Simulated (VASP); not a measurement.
# Si (Fd-3m) in VASP: further runs, part 2 of 2

VASP 6.6.1.

### 3 Single point, PBE

This run uses another cell than the first one, of 19.42 Å³/atom.

INCAR

```
PREC = Accurate
ENCUT = 500
EDIFF = 1E-6
ISMEAR = 0
SIGMA = 0.01
LREAL = F
LASPH = T
NELM = 120
ALGO = Normal
ISIF = 2
LWAVE = F
LCHARG = T
GGA = PE
LELF = T
LVHAR = T
NBANDS = 11
GGA_COMPAT = F
```

KPOINTS

```
Automatic mesh
0
Gamma
  12 12 12
```

POSCAR

```
Si
1.0
    0.0000000000      2.6880688316      2.6880688316
    2.6880688316      0.0000000000      2.6880688316
    2.6880688316      2.6880688316      0.0000000000
Si
2
Direct
    0.0000000000      0.0000000000      0.0000000000
    0.2500000000      0.2500000000      0.2500000000
```

Potentials or basis: VASP PAW PBE potentials, release 64 (Si).

On the command line:

```console
cat potpaw_PBE.64/Si/POTCAR > POTCAR
mpirun -np 1 vasp_std > vasp.out
```

OUTCAR:

```text
PREC = Accurate
   ENCUT = 500
   EDIFF = 1E-6
   ISMEAR = 0
   LREAL = F
   LASPH = T
   NELM = 120
   ISIF = 2
   GGA = PE

 ion  position               nearest neighbor table
   1  0.000  0.000  0.000-   2 2.33   2 2.33   2 2.33   2 2.33
   2  0.250  0.250  0.250-   1 2.33   1 2.33   1 2.33   1 2.33

  LATTYP: Found a face centered cubic cell.
 ALAT       =     5.3761376632

  Lattice vectors:

 A1 = (   0.0000000000,   2.6880688316,   2.6880688316)
 A2 = (   2.6880688316,   0.0000000000,   2.6880688316)
 A3 = (   2.6880688316,   2.6880688316,   0.0000000000)

Analysis of symmetry for initial positions (statically):
=====================================================================
 Subroutine PRICEL returns:
 Original cell was already a primitive cell.

 Routine SETGRP: Setting up the symmetry group for a
 face centered cubic supercell.

 Subroutine GETGRP returns: Found 48 space group operations
 (whereof 24 operations were pure point group operations)
 out of a pool of 48 trial point group operations.

The static configuration has the point symmetry T_d .
 The point group associated with its full space group is O_h .

Analysis of symmetry for dynamics (positions and initial velocities):
=====================================================================
 Subroutine PRICEL returns:
 Original cell was already a primitive cell.

 Routine SETGRP: Setting up the symmetry group for a
 face centered cubic supercell.

 Subroutine GETGRP returns: Found 48 space group operations
 (whereof 24 operations were pure point group operations)
 out of a pool of 48 trial point group operations.

The dynamic configuration has the point symmetry T_d .
 The point group associated with its full space group is O_h .

 Subroutine INISYM returns: Found 48 space group operations
 (whereof 24 operations are pure point group operations),
 and found     1 'primitive' translations

----------------------------------------------------------------------------------------

                                     Primitive cell

  volume of cell :      38.8464

  direct lattice vectors                    reciprocal lattice vectors
     0.000000000  2.688068832  2.688068832    -0.186007142  0.186007142  0.186007142
     2.688068832  0.000000000  2.688068832     0.186007142 -0.186007142  0.186007142
     2.688068832  2.688068832  0.000000000     0.186007142  0.186007142 -0.186007142

  length of vectors
     3.801503398  3.801503398  3.801503398     0.322173820  0.322173820  0.322173820

  position of ions in fractional coordinates (direct lattice)
     0.000000000  0.000000000  0.000000000
     0.250000000  0.250000000  0.250000000

  ion indices of the primitive-cell ions
   primitive index   ion index
                 1           1
                 2           2

----------------------------------------------------------------------------------------

 KPOINTS: Automatic mesh

Automatic generation of k-mesh.
 Grid dimensions read from file:
 generate k-points for:   12   12   12

 Generating k-lattice:

  Cartesian coordinates                     Fractional coordinates (reciprocal lattice)
    -0.015500595  0.015500595  0.015500595     0.083333333  0.000000000  0.000000000
     0.015500595 -0.015500595  0.015500595     0.000000000  0.083333333  0.000000000
[... 39 lines left out ...]
 [... further k-points ...]
   k-points           NKPTS =     72   k-points in BZ     NKDIM =     72   number of bands    NBANDS=     11
   number of dos      NEDOS =    301   number of ions     NIONS =      2
   total plane-waves  NPLWV =  21952
   dimension x,y,z NGX =    28 NGY =   28 NGZ =   28
   dimension x,y,z NGXF=    56 NGYF=   56 NGZF=   56
   ions per type =               2
   NGX,Y,Z   is equivalent  to a cutoff of  12.24, 12.24, 12.24 a.u.
   NGXF,Y,Z  is equivalent  to a cutoff of  24.49, 24.49, 24.49 a.u.
 SYSTEM =  unknown system
   PREC   = accura    normal or accurate (medium, high low for compatibility)
   ISTART =      0    job   : 0-new  1-cont  2-samecut
   ICHARG =      2    charge: 1-file 2-atom 10-const
   ISPIN  =      1    spin polarized calculation?
   LNONCOLLINEAR =      F non collinear calculations
   LSORBIT =      F    spin-orbit coupling
   LASPH  =      T    aspherical Exc in radial PAW
   ENCUT  =  500.0 eV  36.75 Ry    6.06 a.u.   6.93  6.93  6.93*2*pi/ulx,y,z
   NELM   =    120;   NELMIN=  2; NELMDL= -5     # of ELM steps
   EDIFF  = 0.1E-05   stopping-criterion for ELM
   LREAL  =      F    real-space projection
   EDIFFG = 0.1E-04   stopping-criterion for IOM
   NSW    =      0    number of steps for IOM
   IBRION =     -1    ionic relax: 0-MD 1-quasi-New 2-CG
   NFREE  =      0    steps in history (QN), initial steepest desc. (CG)
   ISIF   =      2    stress and relaxation
   ISYM   =      2    0-nonsym 1-usesym 2-fastsym
   POTIM  = 0.5000    time-step for ionic-motion
   TEBEG  =    0.0;   TEEND  =   0.0 temperature during run
   PSTRESS=    0.0 pullay stress
   NELECT =       8.0000    total number of electrons
   NUPDOWN=      -1.0000    fix difference up-down
   EMIN   =  10.00;   EMAX   =-10.00  energy-range for DOS
   EFERMI =   0.00;   METHOD = LEGACY
   ISMEAR =     0;   SIGMA  =   0.01  broadening in eV -4-tet -1-fermi 0-gaus
   EFERMI_NEDOS =   21; number of points for ismear=-14 and -15
   IALGO  =     38    algorithm
   IMIX   =      4    mixing-type and parameters
     AMIX     =   0.40;   BMIX     =  1.00
     AMIX_MAG =   1.60;   BMIX_MAG =  1.00
  volume/ion in A,a.u.               =      19.42       131.07
  Fermi-wavevector in a.u.,A,eV,Ry     =   0.966765  1.826922 12.716486  0.934635
  Thomas-Fermi vector in A             =   2.096595
   LORBIT       =      0    0 simple, 1 ext, 2 COOP (PROOUT), +10 PAW based schemes
   GGA     = PE    functional components
   LHFCALC =     F    Hartree Fock is set to
   AEXX    =    0.0000 exact exchange contribution
   IVDW    =     0    specifies the selected vdW correction
   LEPSILON=     F    determine dielectric tensor
   LRPA    =     F    only Hartree local field effects (RPA)
 non-spin polarized calculation
 Gauss-broadening in eV      SIGMA  =   0.01
  energy-cutoff  :      500.00
  volume of cell :       38.85
 maximum number of plane-waves:      1004
   NGX = 13   NGY = 13   NGZ = 13

 number of electron       8.0000001 magnetization

 Free energy of the ion-electron system (eV)
  ---------------------------------------------------
  ext. energy  EPLUGINS =         0.00000000
  ---------------------------------------------------
  free energy    TOTEN  =       -10.81877866 eV

  energy without entropy =      -10.81877866  energy(sigma->0) =      -10.81877866

 E-fermi :   6.2604     XC(G=0):  -9.5285

 val. band max:        6.1363254905   @ k =   0.0000   0.0000   0.0000
 cond. band min:       6.6528757792   @ k =   0.4167   0.4167   0.0000
 fundamental gap:      0.5165502887
 Fermi energy:         6.2603558678

 k-point     1 :       0.0000    0.0000    0.0000
  band No.  band energies     occupation
      1      -6.0323      2.00000
      2       6.1363      2.00000
      3       6.1363      2.00000
      4       6.1363      2.00000
      5       8.7140      0.00000
      6       8.7140      0.00000
      7       8.7140      0.00000
      8       9.8635      0.00000
      9      13.8711      0.00000
     10      13.8711      0.00000
     11      14.2176      0.00000
[... 309 lines left out ...]
 k-point    24 :      -0.4167    0.1667    0.0000
  band No.  band energies     occupation
      1      -3.3438      2.00000
      2      -0.7499      2.00000
      3       3.0783      2.00000
      4       4.5042      2.00000
      5       8.3379      0.00000
      6      10.2781      0.00000
      7      10.5500      0.00000
      8      14.2342      0.00000
      9      14.8353      0.00000
     10      14.9938      0.00000
     11      17.4556      0.00000

 [... further k-points ...]

------------------------ aborting loop because EDIFF is reached ----------------------------------------

  FORCE on cell =-STRESS in cart. coord.  units (eV):
  Direction    XX          YY          ZZ          XY          YZ          ZX
  --------------------------------------------------------------------------------------
  -------------------------------------------------------------------------------------
  Total        1.2317793      1.2317793      1.2317793     -0.0000000     -0.0000000      0.0000000
  in kB       50.8033485     50.8033485     50.8033485     -0.0000000     -0.0000000      0.0000000
  external PRESSURE =      50.8033485 kB  Pullay stress =       0.0000000 kB

 VOLUME and BASIS-vectors are now :
 -----------------------------------------------------------------------------
  energy-cutoff  :      500.00
  volume of cell :       38.85
      direct lattice vectors                 reciprocal lattice vectors
     0.000000000  2.688068832  2.688068832    -0.186007142  0.186007142  0.186007142
     2.688068832  0.000000000  2.688068832     0.186007142 -0.186007142  0.186007142
     2.688068832  2.688068832  0.000000000     0.186007142  0.186007142 -0.186007142

 POSITION                                       TOTAL-FORCE (eV/Angst)
 -----------------------------------------------------------------------------------
      0.00000      0.00000      0.00000         0.000000      0.000000     -0.000000
      1.34403      1.34403      1.34403        -0.000000     -0.000000      0.000000
 -----------------------------------------------------------------------------------
    total drift:                                0.000000      0.000000     -0.000000

  FREE ENERGIE OF THE ION-ELECTRON SYSTEM (eV)
  ---------------------------------------------------
  free  energy   TOTEN  =       -10.8187786591 eV

  energy  without entropy=      -10.8187786591  energy(sigma->0) =      -10.81877866
```

OSZICAR:

```text
N       E                     dE             d eps       ncg     rms          rms(c)
DAV:   1     0.607251178119E+01    0.60725E+01   -0.32199E+03  1584   0.552E+02
DAV:   2    -0.105464769084E+02   -0.16619E+02   -0.15942E+02  2153   0.834E+01
DAV:   3    -0.110139102591E+02   -0.46743E+00   -0.46651E+00  2028   0.119E+01
DAV:   4    -0.110171693463E+02   -0.32591E-02   -0.32587E-02  1849   0.126E+00
DAV:   5    -0.110172018065E+02   -0.32460E-04   -0.32460E-04  2022   0.117E-01    0.508E+00
DAV:   6    -0.108789969161E+02    0.13820E+00   -0.80976E-02  1779   0.117E+00    0.310E+00
DAV:   7    -0.108173431581E+02    0.61654E-01   -0.15189E-01  1807   0.171E+00    0.214E-01
DAV:   8    -0.108185610354E+02   -0.12179E-02   -0.64075E-03  1821   0.435E-01    0.837E-02
DAV:   9    -0.108187525039E+02   -0.19147E-03   -0.18016E-04  1953   0.839E-02    0.621E-02
DAV:  10    -0.108187783068E+02   -0.25803E-04   -0.22500E-05  1893   0.273E-02    0.698E-03
DAV:  11    -0.108187786591E+02   -0.35224E-06   -0.20610E-06  1912   0.745E-03
   1 F= -.10818779E+02 E0= -.10818779E+02  d E =-.151742E-71
```

stdout:

```text
POSCAR found type information on POSCAR Si
 POSCAR found :  1 types and       2 ions
 scaLAPACK will be used
 LDA part: xc-table for (Slater+PW92), standard interpolation
 POSCAR, INCAR and KPOINTS ok, starting setup
 FFT: planning ... GRIDC
 FFT: planning ... GRID_SOFT
 FFT: planning ... GRID
 WAVECAR not read
 entering main loop
```

Run time: 40 s. Hardware: 1 thread of Intel Xeon 8259CL, shared host; peak memory 0.16 GiB.

Results:

- Free energy: -10.8188 eV
- Pressure: 5.1 GPa
- Band gap on the k mesh: 0.52 eV (least direct gap 2.58 eV)

Caveat: the cell stands under pressure. A k mesh can miss the band edges.

### 4 Single point, PBE

This run uses another cell than the first one, of 20.62 Å³/atom.

INCAR

```
PREC = Accurate
ENCUT = 500
EDIFF = 1E-6
ISMEAR = 0
SIGMA = 0.01
LREAL = False
LASPH = True
NELM = 120
ALGO = Normal
ISIF = 2
LWAVE = False
LCHARG = False
GGA = PE
NBANDS = 11
GGA_COMPAT = False
```

KPOINTS

```
regular mesh
0
Gamma
  12 12 12
```

POSCAR

```
Si
1.0
    0.0000000000      2.7423878873      2.7423878873
    2.7423878873      0.0000000000      2.7423878873
    2.7423878873      2.7423878873      0.0000000000
Si
2
Direct
    0.0000000000      0.0000000000      0.0000000000
    0.2500000000      0.2500000000      0.2500000000
```

On the command line:

```console
cat potpaw_PBE.64/Si/POTCAR > POTCAR
mpirun -np 1 vasp_std > vasp.out
```

It took 39 s on 1 thread of Intel Xeon 8259CL, shared host; peak memory 0.16 GiB.

It converged, with:

```yaml
Free_energy: -10.8489 eV
Pressure: -0.8 GPa
Band_gap_on_the_k_mesh: 0.63 eV (least direct gap 2.55 eV)
```

Levels at points of the mesh, in eV from the valence-band top:
| k point | band 1 | band 2 | band 3 | band 4 | band 5 | band 6 | band 7 | band 8 |
| --- | --- | --- | --- | --- | --- | --- | --- | --- |
| (0.00, 0.00, 0.00) | -11.76 | 0.00 | 0.00 | 0.00 | 2.55 | 2.55 | 2.55 | 3.03 |
| (0.50, 0.00, 0.00) | -9.50 | -6.83 | -1.17 | -1.17 | 1.44 | 3.35 | 3.35 | 7.69 |
| (0.50, 0.50, 0.00) | -7.72 | -7.72 | -2.77 | -2.77 | 0.77 | 0.77 | 9.86 | 9.86 |

A k mesh can miss the band edges.

### 5 Summary

```tsv
cell	gap on the mesh (eV)	pressure (GPa)
a = 3.762 Å, angles 60.0°, 2 atoms	0.45	8.8
a = 3.802 Å, angles 60.0°, 2 atoms	0.52	5.1
a = 3.878 Å, angles 60.0°, 2 atoms	0.63	-0.8
```

Alike in all rows: task single point; level PBE; potentials or basis VASP PAW PBE potentials, release 64 (Si); no spin polarisation; k mesh 12 × 12 × 12; cutoff (eV) 500; smearing gaussian 0.01 eV.

Caveats: the cell stands under pressure (at least some runs).

Total energies depend on the potentials used, so only differences within one code and one set of settings carry meaning.
